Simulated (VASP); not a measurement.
System: Li.

```
CELL_PARAMETERS angstrom
14.00000 0.00000 0.00000
0.00000 14.40000 0.00000
0.00000 0.00000 14.80000
ATOMIC_POSITIONS crystal
Li 0.50000 0.50000 0.50000
```

Base run:

```yaml
Program: VASP 6.6.1
Functional: PBE
Potentials_or_basis: VASP PAW PBE potentials, release 64 (Li_sv)
Cutoff: 520 eV
k_mesh: 1 × 1 × 1
Occupations: fermi-dirac, width 0.01 eV
Spin: collinear spin
Starting_moments: "[0.999] μB"
```

Its results: band gap on the k mesh 1.88 eV; net moment 1.00 μB per cell; site moments Li +0.06 μB.

Q: The run is repeated on the same cell with these changes: functional from PBE to HSE06. What comes out?

A: Band gap on the k mesh 2.31 eV; net moment 1.00 μB per cell; site moments Li +0.05 μB.

A k mesh can miss the band edges.

Wall times: PBE single point, 8.1 min; HSE06 single point, 20 min. They ran on one MPI rank of Intel Xeon Platinum 8124M (Skylake/Cascade Lake). This isn't a like-for-like benchmark. The hosts were shared with other jobs, which can slow a run.
